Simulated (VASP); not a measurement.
# Tm3F (P1) in VASP: single point with PBE

Aim: the single point of Tm3F with PBE.

Program: VASP 6.6.1. These are calculated values, not measurements. Logs are shortened: lines on timing, memory, paths and dates and some standing lists are left out, and cuts for length are marked.

## Step 1: The cell of the first run

The typed cell holds 8 atoms: a = 3.395 Å, b = 5.817 Å, c = 10.056 Å, α = 90.41°, β = 89.99°, γ = 90.00°.

## Step 2: Single point, PBE

Input file INCAR:

```
SYSTEM = Tm3F
PREC = Accurate
ENCUT = 600
EDIFF = 1E-6
ISMEAR = 0
SIGMA = 0.1
LREAL = .False.
LASPH = .True.
NELM = 200
ALGO = Normal
ISIF = 2
LWAVE = .False.
LCHARG = .False.
GGA = PE
NBANDS = 44
GGA_COMPAT = .False.
LMAXMIX = 6
```

Input file KPOINTS:

```
regular mesh
0
Gamma
  6 4 2
  0 0 0
```

Input file POSCAR:

```
Tm3F
1.0
    3.3954543147     -0.0046992275     -0.0036276874
    0.0077506586      5.8139475119     -0.1952216166
    0.0136271714      0.2646838848     10.0524886575
Tm F
6 2
Direct
    0.8746599797      0.7004827313      0.8243086311
    0.8748730848      0.1989497171      0.3248988929
    0.3748128999      0.2259640488      0.6842245331
    0.3752019025      0.7250094720      0.1842631311
    0.3748607341      0.7261231407      0.5170006266
    0.3749157660      0.2255817162      0.0167665512
    0.3753159381      0.8487980382     -0.0256124552
    0.3753596951      0.3490911359      0.4741500892
```

Potentials or basis: VASP PAW PBE potentials, release 64 (Tm_3, F), 4f in core.

Started as:

```sh
$ cat potpaw_PBE.64/Tm_3/POTCAR potpaw_PBE.64/F/POTCAR > POTCAR
$ mpirun -np 1 vasp_std > vasp.out
```

OUTCAR:

```text
SYSTEM = Tm3F
   PREC = Accurate
   ENCUT = 600
   EDIFF = 1E-6
   ISMEAR = 0
   LREAL = .False.
   LASPH = .True.
   NELM = 200
   ISIF = 2
   GGA = PE

 ion  position               nearest neighbor table
   1  0.875  0.700  0.824-   7 2.42   7 2.43   3 3.53   3 3.53   5 3.53   5 3.53   3 3.78   3 3.78
                             6 3.79   6 3.79
   2  0.875  0.199  0.325-   8 2.42   8 2.43   4 3.52   4 3.53   6 3.54   6 3.54   5 3.78   5 3.78
                             4 3.78   4 3.78
   3  0.375  0.226  0.684-   8 2.24   6 3.34   5 3.35   5 3.37   1 3.53   1 3.53   1 3.78   1 3.78

   4  0.375  0.725  0.184-   7 2.23   5 3.35   6 3.35   6 3.37   2 3.52   2 3.53   2 3.78   2 3.78

   5  0.375  0.726  0.517-   8 2.23   4 3.35   3 3.35   3 3.37   1 3.53   1 3.53   2 3.78   2 3.78

   6  0.375  0.226  0.017-   7 2.23   3 3.34   4 3.35   4 3.37   2 3.54   2 3.54   1 3.79   1 3.79

   7  0.375  0.849  0.974-   6 2.23   4 2.23   1 2.42   1 2.43
   8  0.375  0.349  0.474-   5 2.23   3 2.24   2 2.42   2 2.43

  LATTYP: Found a triclinic cell.
 ALAT       =    10.0559818749
 B/A-ratio  =     0.5784844697
 C/A-ratio  =     0.3376556906
 COS(alpha) =     0.0000149782
 COS(beta)  =     0.0002506786
 COS(gamma) =     0.0072395568

  Lattice vectors:

 A1 = (   0.0136271714,   0.2646838848,  10.0524886575)
 A2 = (  -0.0077506586,  -5.8139475119,   0.1952216166)
 A3 = (   3.3954543147,  -0.0046992275,  -0.0036276874)

Analysis of symmetry for initial positions (statically):
=====================================================================
 Subroutine PRICEL returns:
 Original cell was already a primitive cell.

 Routine SETGRP: Setting up the symmetry group for a
 triclinic supercell.

 Subroutine GETGRP returns: Found  1 space group operations
 (whereof  1 operations were pure point group operations)
 out of a pool of  2 trial point group operations.

The static configuration has the point symmetry C_1 .

Analysis of symmetry for dynamics (positions and initial velocities):
=====================================================================
 Subroutine PRICEL returns:
 Original cell was already a primitive cell.

 Routine SETGRP: Setting up the symmetry group for a
 triclinic supercell.
[... 111 lines left out ...]
   ISPIN  =      1    spin polarized calculation?
   LNONCOLLINEAR =      F non collinear calculations
   LSORBIT =      F    spin-orbit coupling
   LASPH  =      T    aspherical Exc in radial PAW
   ENCUT  =  600.0 eV  44.10 Ry    6.64 a.u.   6.78 11.62 20.08*2*pi/ulx,y,z
   NELM   =    200;   NELMIN=  2; NELMDL= -5     # of ELM steps
   EDIFF  = 0.1E-05   stopping-criterion for ELM
   LREAL  =      F    real-space projection
   EDIFFG = 0.1E-04   stopping-criterion for IOM
   NSW    =      0    number of steps for IOM
   IBRION =     -1    ionic relax: 0-MD 1-quasi-New 2-CG
   NFREE  =      0    steps in history (QN), initial steepest desc. (CG)
   ISIF   =      2    stress and relaxation
   ISYM   =      2    0-nonsym 1-usesym 2-fastsym
   POTIM  = 0.5000    time-step for ionic-motion
   TEBEG  =    0.0;   TEEND  =   0.0 temperature during run
   PSTRESS=    0.0 pullay stress
   NELECT =      68.0000    total number of electrons
   NUPDOWN=      -1.0000    fix difference up-down
   EMIN   =  10.00;   EMAX   =-10.00  energy-range for DOS
   EFERMI =   0.00;   METHOD = LEGACY
   ISMEAR =     0;   SIGMA  =   0.10  broadening in eV -4-tet -1-fermi 0-gaus
   EFERMI_NEDOS =   21; number of points for ismear=-14 and -15
   IALGO  =     38    algorithm
   IMIX   =      4    mixing-type and parameters
     AMIX     =   0.40;   BMIX     =  1.00
     AMIX_MAG =   1.60;   BMIX_MAG =  1.00
  volume/ion in A,a.u.               =      24.83       167.55
  Fermi-wavevector in a.u.,A,eV,Ry     =   1.145254  2.164216 17.845496  1.311607
  Thomas-Fermi vector in A             =   2.281943
   LORBIT       =      0    0 simple, 1 ext, 2 COOP (PROOUT), +10 PAW based schemes
   GGA     = PE    functional components
   LHFCALC =     F    Hartree Fock is set to
   AEXX    =    0.0000 exact exchange contribution
   IVDW    =     0    specifies the selected vdW correction
   LEPSILON=     F    determine dielectric tensor
   LRPA    =     F    only Hartree local field effects (RPA)
 non-spin polarized calculation
 Gauss-broadening in eV      SIGMA  =   0.10
  energy-cutoff  :      600.00
  volume of cell :      198.62
 maximum number of plane-waves:      6668
   NGX = 13   NGY = 23   NGZ = 41

 number of electron      68.0000006 magnetization

 Free energy of the ion-electron system (eV)
  ---------------------------------------------------
  ext. energy  EPLUGINS =         0.00000000
  ---------------------------------------------------
  free energy    TOTEN  =       -39.43666170 eV

  energy without entropy =      -39.36826509  energy(sigma->0) =      -39.40246339

 E-fermi :   3.2113     XC(G=0):  -9.8748

 val. band max:        3.1998511524   @ k =   0.1667   0.5000   0.0000
 cond. band min:       3.2149819887   @ k =   0.3333   0.2500  -0.0000
 fundamental gap:      0.0151308363
 Fermi energy:         3.2112509045

 k-point     1 :       0.0000    0.0000    0.0000
  band No.  band energies     occupation
      1     -24.3670      2.00000
      2     -24.3392      2.00000
      3     -22.7138      2.00000
      4     -22.7024      2.00000
      5     -22.6843      2.00000
      6     -22.6552      2.00000
[... 1117 lines left out ...]
     43       5.1181      0.00000
     44       5.6615      0.00000

 [... further k-points ...]
[... 5 lines left out ...]
  --------------------------------------------------------------------------------------
  -------------------------------------------------------------------------------------
  Total        0.3538794      0.8145594      0.6224087     -0.0010934     -0.1955537     -0.0069534
  in kB        2.8545524      6.5706073      5.0206322     -0.0088197     -1.5774250     -0.0560889
  external PRESSURE =       4.8152640 kB  Pullay stress =       0.0000000 kB

 VOLUME and BASIS-vectors are now :
 -----------------------------------------------------------------------------
  energy-cutoff  :      600.00
  volume of cell :      198.62
      direct lattice vectors                 reciprocal lattice vectors
     3.395454315 -0.004699228 -0.003627687     0.294510422 -0.000405663 -0.000388558
     0.007750659  5.813947512 -0.195221617     0.000232999  0.171847922 -0.004525103
     0.013627171  0.264683885 10.052488657     0.000110806  0.003337179  0.099389835

 POSITION                                       TOTAL-FORCE (eV/Angst)
 -----------------------------------------------------------------------------------
      2.98653      4.28664      8.14643         0.002119      0.029701      0.058909
      2.97656      1.23857      3.22403         0.001454      0.027692      0.045863
      1.28374      1.49308      6.83269         0.000633     -0.053087      0.047728
      1.28211      4.26218      1.70940        -0.000527     -0.044387      0.042712
      1.28550      4.35672      5.05403         0.000964      0.064283     -0.027921
      1.27499      1.31420      0.12315         0.000343      0.068780     -0.015819
      1.29423      5.19101      9.62795        -0.001994     -0.050049     -0.071475
      1.28368      2.15333      4.69688        -0.002992     -0.042933     -0.079997
 -----------------------------------------------------------------------------------
    total drift:                                0.000128     -0.000791     -0.000933

  FREE ENERGIE OF THE ION-ELECTRON SYSTEM (eV)
  ---------------------------------------------------
  free  energy   TOTEN  =       -39.4366616953 eV

  energy  without entropy=      -39.3682650862  energy(sigma->0) =      -39.40246339
```

stdout:

```text
POSCAR found type information on POSCAR TmF
 POSCAR found :  2 types and       8 ions
 scaLAPACK will be used
 LDA part: xc-table for (Slater+PW92), standard interpolation
 POSCAR, INCAR and KPOINTS ok, starting setup
 FFT: planning ... GRIDC
 FFT: planning ... GRID_SOFT
 FFT: planning ... GRID
 WAVECAR not read
 entering main loop
```

Run time: 3.7 min. Hardware: 1 thread of Intel Xeon 6975P-C (Granite Rapids), shared host; peak memory 0.44 GiB.

Results:

```
Free energy            : -39.4367 eV
Pressure               : 0.5 GPa
Largest force          : 0.091 eV/Å
Band gap on the k mesh : zero (bands 34 and 35 overlap by 0.50 eV)
```

Forces in eV/Å, atoms in the order of the input:
```
Tm   0.002  0.030  0.059
Tm   0.001  0.028  0.046
Tm   0.001 -0.053  0.048
Tm  -0.001 -0.044  0.043
Tm   0.001  0.064 -0.028
Tm   0.000  0.069 -0.016
F   -0.002 -0.050 -0.071
F   -0.003 -0.043 -0.080
```

Stress tensor (GPa, compression positive):
```
 0.29  0.00 -0.01
 0.00  0.66 -0.16
-0.01 -0.16  0.50
```

Caveat: spin-orbit coupling is left out, which moves the levels of the heavy elements; the 4f electrons are frozen in the core, so they carry no moment and show no levels; the run has no spin polarisation.
